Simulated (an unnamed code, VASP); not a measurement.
## One calculation of Al4CoNi3, two programs

```
Al Co Ni
1.0
     2.95381    0.00000    0.00000
     0.00000    2.95381    0.00000
     0.00000    0.00000   11.81524
Al Co Ni
4 1 3
Direct
  0.00000 0.00000 0.62500
  0.00000 0.00000 0.87500
  0.00000 0.00000 0.12500
  0.00000 0.00000 0.37500
  0.50000 0.50000 0.50000
  0.50000 0.50000 0.75000
  0.50000 0.50000 0.00000
  0.50000 0.50000 0.25000
```

Alike in both runs: task single point; functional PBE; k mesh 6 × 6 × 2; occupations gaussian, width 0.1 eV; collinear spin.

```csv
,VASP,unnamed code
version,VASP 6.6.1,unnamed code
potentials or method,"VASP PAW PBE potentials, release 64 (Al, Co, Ni)","scalar-relativistic, plane waves, PAW"
plane-wave cutoff (eV),520,420
valence electrons in the cell,51,83
```

The unnamed code gave:

* gap on the k mesh at the Fermi level (eV): none
* pressure (GPa): -9.8
* traceless stress, the component that is largest in VASP (GPa): 0.91
* rms of the force components (eV/Å): 0.108
* net moment per atom (μB): 0.06
* size of the moment on the site where the two differ most (μB): 0.50

Q: What did VASP give for the same quantities?

A: gap on the k mesh at the Fermi level (eV): none; pressure (GPa): -9.8; traceless stress, the component that is largest in VASP (GPa): 0.93; rms of the force components (eV/Å): 0.109; net moment per atom (μB): 0.06; size of the moment on the site where the two differ most (μB): 0.49.

Site moments also hang on the region over which each program counts them. Atom by atom the forces differ by 0.001 eV/Å (rms over components). A gap of «none» marks a metal or a gap that the smearing closes. VASP's potentials hold 51 valence electrons a cell and the unnamed code's 83, so a difference there can come from the potentials and not from the codes. The unnamed code's warnings: seeded moment not kept.

Run times:

- unnamed code: 17 s of wall time on 1 thread of an Intel Xeon 6975P-C (Granite Rapids), started by `dft run input.yaml --threads 1 --pin off --max-ram 2560MiB --backend cpu --events-out ev --progress --plain --runs-dir out`.

Each run was timed once on a host shared with other jobs, which can slow it. A run may also have computed things that aren't shown. The unnamed code was a development build.
